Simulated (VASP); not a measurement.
# SnTe (NiAs type) (P6_3/mmc) in VASP: relaxation of cell and atoms with PBE

Aim: the relaxation of cell and atoms of SnTe (NiAs type) with PBE.

All numbers are computed with VASP 6.6.1; they aren't measurements. Logs are shortened: lines on timing, memory, paths and dates and some standing lists are left out, and cuts for length are marked.

## 1. The cell of the first run

The structure is hexagonal, space group P6_3/mmc (No. 194). Conventional cell: a = 4.244 Å, b = 4.244 Å, c = 6.579 Å, α = 90.00°, β = 90.00°, γ = 120.00°. Sn (site symmetry -3m) has 6 Te at 2.95 Å and 2 Sn at 3.29 Å within 3.9 Å. Te (site symmetry -6m2) has 6 Sn at 2.95 Å within 3.9 Å.

## 2. Relaxation of cell and atoms, PBE, target pressure 17 GPa, at which the enthalpy is minimised

The input, INCAR:

```
SYSTEM = SnTe
ALGO = Normal ; EDIFF = 1E-6
EDIFFG = -0.005 ; ENCUT = 600
GGA = PE ; IBRION = 2
ISIF = 3 ; ISMEAR = -1
LASPH = .TRUE. ; LCHARG = .FALSE.
LREAL = .FALSE. ; LWAVE = .FALSE.
NELM = 80 ; NSW = 60
PREC = Accurate ; PSTRESS = 170.0
SIGMA = 0.1
```

The input, KPOINTS:

```
k-points
0
G
  10 10 6
  0 0 0
```

The input, POSCAR:

```
SnTe
1.0
    4.2442245658      0.0000000000      0.0000000000
   -2.1221122829      3.6756062934      0.0000000000
    0.0000000000      0.0000000000      6.5785480770
Sn Te
2 2
Direct
    0.0000000000      0.0000000000      0.0000000000
    0.0000000000      0.0000000000      0.5000000000
    0.3333333333      0.6666666667      0.2500000000
    0.6666666667      0.3333333333      0.7500000000
```

Potentials or basis: VASP PAW PBE potentials, release 64 (Sn_d, Te).

Launch:

```sh
$ cat potpaw_PBE.64/Sn_d/POTCAR potpaw_PBE.64/Te/POTCAR > POTCAR
$ mpirun -np 1 vasp_std > vasp.out
```

OUTCAR:

```text
SYSTEM = SnTe
   EDIFF = 1E-6
   EDIFFG = -0.005
   ENCUT = 600
   GGA = PE
   IBRION = 2
   ISIF = 3
   ISMEAR = -1
   LASPH = .TRUE.
   LREAL = .FALSE.
   NELM = 80
   NSW = 60
   PREC = Accurate
   PSTRESS = 170.0

 ion  position               nearest neighbor table
   1  0.000  0.000  0.000-   3 2.95   4 2.95   4 2.95   3 2.95   4 2.95   3 2.95   2 3.29   2 3.29

   2  0.000  0.000  0.500-   3 2.95   4 2.95   4 2.95   3 2.95   4 2.95   3 2.95   1 3.29   1 3.29

   3  0.333  0.667  0.250-   1 2.95   2 2.95   1 2.95   2 2.95   1 2.95   2 2.95
   4  0.667  0.333  0.750-   1 2.95   2 2.95   1 2.95   2 2.95   1 2.95   2 2.95

  LATTYP: Found a hexagonal cell.
 ALAT       =     4.2442245658
 C/A-ratio  =     1.5500000000

  Lattice vectors:

 A1 = (   4.2442245658,   0.0000000000,   0.0000000000)
 A2 = (  -2.1221122829,   3.6756062934,   0.0000000000)
 A3 = (   0.0000000000,   0.0000000000,   6.5785480770)

Analysis of symmetry for initial positions (statically):
=====================================================================
 Subroutine PRICEL returns:
 Original cell was already a primitive cell.

 Routine SETGRP: Setting up the symmetry group for a
 hexagonal supercell.

 Subroutine GETGRP returns: Found 24 space group operations
 (whereof 12 operations were pure point group operations)
 out of a pool of 24 trial point group operations.

The static configuration has the point symmetry D_3d.
 The point group associated with its full space group is D_6h.

Analysis of symmetry for dynamics (positions and initial velocities):
=====================================================================
 Subroutine PRICEL returns:
 Original cell was already a primitive cell.

 Routine SETGRP: Setting up the symmetry group for a
 hexagonal supercell.

 Subroutine GETGRP returns: Found 24 space group operations
 (whereof 12 operations were pure point group operations)
 out of a pool of 24 trial point group operations.

The dynamic configuration has the point symmetry D_3d.
 The point group associated with its full space group is D_6h.

 Subroutine INISYM returns: Found 24 space group operations
 (whereof 12 operations are pure point group operations),
 and found     1 'primitive' translations

----------------------------------------------------------------------------------------

                                     Primitive cell

  volume of cell :     102.6260

  direct lattice vectors                    reciprocal lattice vectors
     4.244224566  0.000000000  0.000000000     0.235614300  0.136031980  0.000000000
    -2.122112283  3.675606293  0.000000000     0.000000000  0.272063959  0.000000000
     0.000000000  0.000000000  6.578548077     0.000000000  0.000000000  0.152009226

  length of vectors
     4.244224566  4.244224566  6.578548077     0.272063959  0.272063959  0.152009226

  position of ions in fractional coordinates (direct lattice)
     0.000000000  0.000000000  0.000000000
     0.000000000  0.000000000  0.500000000
     0.333333333  0.666666667  0.250000000
     0.666666667  0.333333333  0.750000000

  ion indices of the primitive-cell ions
   primitive index   ion index
                 1           1
                 2           2
                 3           3
                 4           4

----------------------------------------------------------------------------------------

 KPOINTS: k-points

Automatic generation of k-mesh.
 Grid dimensions read from file:
 generate k-points for:   10   10    6

 Generating k-lattice:

  Cartesian coordinates                     Fractional coordinates (reciprocal lattice)
     0.023561430  0.013603198  0.000000000     0.100000000 -0.000000000  0.000000000
     0.000000000  0.027206396  0.000000000     0.000000000  0.100000000  0.000000000
     0.000000000  0.000000000  0.025334871     0.000000000  0.000000000  0.166666667

  Length of vectors
     0.027206396  0.027206396  0.025334871

  Shift w.r.t. Gamma in fractional coordinates (k-lattice)
     0.000000000  0.000000000  0.000000000

 Subroutine IBZKPT returns following result:
 ===========================================

 Found     56 irreducible k-points:

 Following reciprocal coordinates:
            Coordinates               Weight
  0.000000  0.000000  0.000000      1.000000
  0.100000  0.000000  0.000000      6.000000
  0.200000  0.000000  0.000000      6.000000
  0.300000 -0.000000  0.000000      6.000000
  0.400000  0.000000  0.000000      6.000000
  0.500000  0.000000  0.000000      3.000000
[... 16 lines left out ...]
  0.300000  0.100000  0.166667     24.000000
  0.400000  0.100000  0.166667     24.000000
 [... further k-points ...]
   k-points           NKPTS =     56   k-points in BZ     NKDIM =     56   number of bands    NBANDS=     24
   number of dos      NEDOS =    301   number of ions     NIONS =      4
   total plane-waves  NPLWV =  69984
   dimension x,y,z NGX =    36 NGY =   36 NGZ =   54
   dimension x,y,z NGXF=    72 NGYF=   72 NGZF=  108
   ions per type =               2   2
   NGX,Y,Z   is equivalent  to a cutoff of  14.10, 14.10, 13.65 a.u.
   NGXF,Y,Z  is equivalent  to a cutoff of  28.20, 28.20, 27.29 a.u.
 SYSTEM =  SnTe
   PREC   = accura    normal or accurate (medium, high low for compatibility)
   ISTART =      0    job   : 0-new  1-cont  2-samecut
   ICHARG =      2    charge: 1-file 2-atom 10-const
   ISPIN  =      1    spin polarized calculation?
   LNONCOLLINEAR =      F non collinear calculations
   LSORBIT =      F    spin-orbit coupling
   LASPH  =      T    aspherical Exc in radial PAW
   ENCUT  =  600.0 eV  44.10 Ry    6.64 a.u.   8.48  8.48 13.14*2*pi/ulx,y,z
   NELM   =     80;   NELMIN=  2; NELMDL= -5     # of ELM steps
   EDIFF  = 0.1E-05   stopping-criterion for ELM
   LREAL  =      F    real-space projection
   EDIFFG = -.5E-02   stopping-criterion for IOM
   NSW    =     60    number of steps for IOM
   IBRION =      2    ionic relax: 0-MD 1-quasi-New 2-CG
   NFREE  =      1    steps in history (QN), initial steepest desc. (CG)
   ISIF   =      3    stress and relaxation
   ISYM   =      2    0-nonsym 1-usesym 2-fastsym
   POTIM  = 0.5000    time-step for ionic-motion
   TEBEG  =    0.0;   TEEND  =   0.0 temperature during run
   PSTRESS=  170.0 pullay stress
   NELECT =      40.0000    total number of electrons
   NUPDOWN=      -1.0000    fix difference up-down
   EMIN   =  10.00;   EMAX   =-10.00  energy-range for DOS
   EFERMI =   0.00;   METHOD = LEGACY
   ISMEAR =    -1;   SIGMA  =   0.10  broadening in eV -4-tet -1-fermi 0-gaus
   EFERMI_NEDOS =   21; number of points for ismear=-14 and -15
   IALGO  =     38    algorithm
   IMIX   =      4    mixing-type and parameters
     AMIX     =   0.40;   BMIX     =  1.00
     AMIX_MAG =   1.60;   BMIX_MAG =  1.00
  volume/ion in A,a.u.               =      25.66       173.14
  Fermi-wavevector in a.u.,A,eV,Ry     =   1.195847  2.259824 19.457019  1.430051
  Thomas-Fermi vector in A             =   2.331802
   LORBIT       =      0    0 simple, 1 ext, 2 COOP (PROOUT), +10 PAW based schemes
   GGA     = PE    functional components
   LHFCALC =     F    Hartree Fock is set to
   AEXX    =    0.0000 exact exchange contribution
   IVDW    =     0    specifies the selected vdW correction
   LEPSILON=     F    determine dielectric tensor
   LRPA    =     F    only Hartree local field effects (RPA)
 conjugate gradient relaxation of ions
 non-spin polarized calculation
  energy-cutoff  :      600.00
  volume of cell :      102.63
 maximum number of plane-waves:      3465
 NGX is ok and might be reduce to    36

--------------------------------------- Ionic step        1  -------------------------------------------

 number of electron      39.9999998 magnetization

 Free energy of the ion-electron system (eV)
  ---------------------------------------------------
  ext. energy  EPLUGINS =         0.00000000
  ---------------------------------------------------
  free energy    TOTEN  =       -13.23087781 eV

  energy without entropy =      -13.19053866  energy(sigma->0) =      -13.21070824

------------------------ aborting loop because EDIFF is reached ----------------------------------------

  FORCE on cell =-STRESS in cart. coord.  units (eV):
  Direction    XX          YY          ZZ          XY          YZ          ZX
  --------------------------------------------------------------------------------------
  -------------------------------------------------------------------------------------
  Total       11.6913306     11.6913306     14.5989566      0.0000000     -0.0000000      0.0000000
  in kB      182.5228024    182.5228024    227.9161005      0.0000000     -0.0000000      0.0000000
  external PRESSURE =      27.6539018 kB  Pullay stress =     170.0000000 kB
[... 103 lines left out ...]
  energy  without entropy=      -13.6752468009  energy(sigma->0) =      -13.69419199

  enthalpy is  TOTEN    =        -2.3954923909 eV   P V=       11.3176447982

 E-fermi :  10.6763     XC(G=0): -10.9049

 val. band max:       10.6627135858   @ k =   0.4000   0.2000   0.1667
 cond. band min:      10.7122062442   @ k =   0.0000   0.0000   0.5000
 fundamental gap:      0.0494926584
 Fermi energy:        10.6763368674

 k-point     1 :       0.0000    0.0000    0.0000
  band No.  band energies     occupation
      1     -11.2789      2.00000
      2     -11.2649      2.00000
      3     -11.2649      2.00000
      4     -11.2517      2.00000
      5     -11.2517      2.00000
      6     -11.2362      2.00000
[... 637 lines left out ...]
     23      12.7077      0.00000
     24      13.9189      0.00000

 [... further k-points ...]

[... ionic steps 4 to 10 ...]

--------------------------------------- Ionic step       11  -------------------------------------------

 number of electron      39.9999980 magnetization

------------------------ aborting loop because EDIFF is reached ----------------------------------------
[... 75 lines left out ...]
--------------------------------------- Ionic step       13  -------------------------------------------

 number of electron      39.9999991 magnetization

 Free energy of the ion-electron system (eV)
  ---------------------------------------------------
  ext. energy  EPLUGINS =         0.00000000
  ---------------------------------------------------
  free energy    TOTEN  =       -13.48812535 eV

  energy without entropy =      -13.44005785  energy(sigma->0) =      -13.46409160

 E-fermi :   9.7100     XC(G=0): -10.5964

 val. band max:        9.6339434585   @ k =   0.2000   0.2000   0.0000
 cond. band min:       9.7176001654   @ k =   0.3000   0.2000   0.0000
 fundamental gap:      0.0836567069
 Fermi energy:         9.7100215608

 k-point     1 :       0.0000    0.0000    0.0000
  band No.  band energies     occupation
      1     -12.1667      2.00000
      2     -12.1578      2.00000
      3     -12.1578      2.00000
      4     -12.1489      2.00000
      5     -12.1489      2.00000
      6     -12.1345      2.00000
[... 637 lines left out ...]
     23      11.6776      0.00000
     24      13.0004      0.00000

 [... further k-points ...]
[... 5 lines left out ...]
  --------------------------------------------------------------------------------------
  -------------------------------------------------------------------------------------
  Total       10.5724442     10.5724442     10.5733541     -0.0000000     -0.0000000      0.0000000
  in kB      169.6792709    169.6792709    169.6938734     -0.0000000     -0.0000000      0.0000000
  external PRESSURE =      -0.3158616 kB  Pullay stress =     170.0000000 kB
[... 23 lines left out ...]
  energy  without entropy=      -13.4400578460  energy(sigma->0) =      -13.46409160

  enthalpy is  TOTEN    =        -2.8956970236 eV   P V=       10.5924283275

 reached required accuracy - stopping structural energy minimisation
```

It took 11 min on 1 thread of AMD EPYC 9R45 (Zen 5), shared host; peak memory 0.34 GiB.

What came out:

```yaml
Free_energy: -13.4881 eV
Relaxed_volume: 24.96 Å³/atom
Relaxed_cell: a = 3.781 Å, b = 3.781 Å, c = 8.063 Å, α = 90.00°, β = 90.00°, γ = 120.00°
Space_group_after_relaxing_to_0.1_Å: P6_3/mmc (No. 194)
Energy_change_on_relaxing_the_run_minimises_the_enthalpy: -64.3 meV/atom
Ionic_steps: 13
Pressure_after_relaxing: 17.0 GPa
Band_gap_on_the_k_mesh: zero (bands 20 and 21 overlap by 2.95 eV)
```

Step by step:
| step | energy change (eV) | largest force (eV/Å) | pressure (GPa) | volume (Å³) |
| --- | --- | --- | --- | --- |
| 1 | 0.0000 | 0.0000 | 19.77 | 102.63 |
| 2 | -0.7415 | 0.0000 | 13.23 | 109.30 |
| 3 | -0.4823 | 0.0000 | 15.54 | 106.66 |
| 4 | -0.5289 | 0.0000 | 15.63 | 106.30 |
| 5 | -0.5906 | 0.0000 | 15.55 | 104.38 |
| 6 | 0.2040 | 0.0000 | 16.07 | 97.16 |
| 7 | -0.3751 | 0.0000 | 15.09 | 101.09 |
| 8 | -0.5502 | 0.0000 | 15.25 | 103.03 |
| 9 | -0.4709 | 0.0000 | 15.12 | 101.97 |
| 10 | 0.5403 | 0.0000 | 24.85 | 93.67 |
| 11 | -0.2841 | 0.0000 | 17.07 | 100.10 |
| 12 | -0.2624 | 0.0000 | 16.95 | 99.88 |
| 13 | -0.2572 | 0.0000 | 16.97 | 99.83 |

Final structure:
```
CELL_PARAMETERS angstrom
3.78100 0.00000 0.00000
-1.89050 3.27445 0.00000
0.00000 0.00000 8.06329
ATOMIC_POSITIONS crystal
Sn 0.00000 0.00000 0.00000
Sn 0.00000 0.00000 0.50000
Te 0.33333 0.66667 0.25000
Te 0.66667 0.33333 0.75000
```

Levels at points of the mesh, in eV from the Fermi level:
| k point | band 16 | band 17 | band 18 | band 19 | band 20 | band 21 | band 22 | band 23 | band 24 |
| --- | --- | --- | --- | --- | --- | --- | --- | --- | --- |
| (0.00, 0.00, 0.00) | -0.99 | -0.99 | -0.51 | -0.51 | 2.09 | 3.05 | 3.05 | 3.22 | 3.36 |
| (0.50, 0.00, 0.00) | -5.92 | -3.15 | -1.58 | -1.49 | -0.90 | -0.27 | 0.11 | 0.92 | 2.84 |
| (0.00, 0.00, 0.50) | -0.75 | -0.75 | -0.75 | -0.29 | -0.29 | 3.11 | 3.11 | 3.11 | 3.11 |
| (0.50, 0.00, 0.50) | -4.39 | -3.96 | -3.96 | -2.55 | -2.55 | 1.62 | 1.62 | 2.90 | 2.90 |

Caveat: the cell is relaxed towards a set pressure, so the run minimises the enthalpy, not the energy; a cell axis changed by over 15 % at a fixed basis, so the end point is rough; spin-orbit coupling is left out, which moves the levels of the heavy elements.

The gap in the log of VASP goes by the Fermi energy; the results here count the filled bands.